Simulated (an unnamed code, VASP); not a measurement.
This is a calculation of CuO for the unnamed code.

File input.yaml:

```yaml
crystal:
  lattice:
    - [2.34185, -1.7113, 0.0]
    - [2.34185, 1.7113, 0.0]
    - [-0.8500274268, 0.0, 5.0578693947]
  atoms:
    - { symbol: Cu, position: [0.5, 0.0, 0.5] }
    - { symbol: Cu, position: [0.0, 0.5, 0.0] }
    - { symbol: O, position: [0.4184, 0.5816, 0.75] }
    - { symbol: O, position: [0.5816, 0.4184, 0.25] }
kpoints:
  mp_grid: { grid: [10, 10, 5] }
scf:
  occupations: { method: gaussian, width: 0.016 }
hamiltonian:
  xc: pbe
  pseudopotentials: { kind: all_electron, lapw: { basis_error: 0.002 } }
output:
  forces: true
  stress: true
  eigenvalues: true
```

Potentials or basis: all-electron LAPW, scalar-relativistic.

Command:

```bash
$ dft run input.yaml --threads 2 --pin off --max-ram 6144MiB --backend cpu --events-out ev --progress --plain --runs-dir out
```

Task: Set up the same calculation for VASP 6.6.1. Potentials there: VASP PAW PBE potentials, release 64 (Cu, O).

Result: As run (the cutoff follows the program's own potentials):

File INCAR:

```
SYSTEM = CuO
PREC = Accurate
ENCUT = 520
EDIFF = 1E-6
ISMEAR = 0
SIGMA = 0.016
LREAL = .False.
LASPH = .True.
NELM = 100
ALGO = Normal
ISIF = 2
LWAVE = .False.
LCHARG = .False.
GGA = PE
NBANDS = 25
```

File KPOINTS:

```
Automatic mesh
0
Gamma
  10 10 5
  0 0 0
```

File POSCAR:

```
CuO
1.0
    2.3418500000     -1.7113000000      0.0000000000
    2.3418500000      1.7113000000      0.0000000000
   -0.8500274268      0.0000000000      5.0578693947
Cu O
2 2
Direct
    0.5000000000      0.0000000000      0.5000000000
    0.0000000000      0.5000000000      0.0000000000
    0.4184000000      0.5816000000      0.7500000000
    0.5816000000      0.4184000000      0.2500000000
```

Potentials or basis: VASP PAW PBE potentials, release 64 (Cu, O).

Command:

```console
$ cat potpaw_PBE.64/Cu/POTCAR potpaw_PBE.64/O/POTCAR > POTCAR
$ mpirun -np 1 vasp_std > vasp.out
```

Both were run:

|  | VASP | unnamed code | unnamed code less VASP |
| --- | --- | --- | --- |
| gap on the k mesh at the Fermi level (eV) | none | none | - |
| pressure (GPa) | 6.4 | 5.7 | -0.77 |
| traceless stress, the component that is largest in VASP (GPa) | -1.36 | -1.33 | +0.027 |
| rms of the force components (eV/Å) | 0.089 | 0.106 | +0.0164 |

Atom by atom the forces differ by 0.016 eV/Å (rms over components). A gap of «none» marks a metal or a gap that the smearing closes. The unnamed code ran all-electron here, and VASP with PAW potentials.

Cost of the runs:

|  | unnamed code | VASP |
| --- | --- | --- |
| wall time | 43 s | not given |
| run on | 2 threads | 1 core |
| processor | Intel Xeon at 2.7 GHz | Intel Xeon 6975P-C (Granite Rapids) |
| launch command | `dft run input.yaml --threads 2 --pin off --max-ram 6144MiB --backend cpu --events-out ev --progress --plain --runs-dir out` | `mpirun -np 1 vasp_std > vasp.out` |

Each run was timed once on a host shared with other jobs, which can slow it. A time includes anything else that the run computed. The unnamed code was a development build.
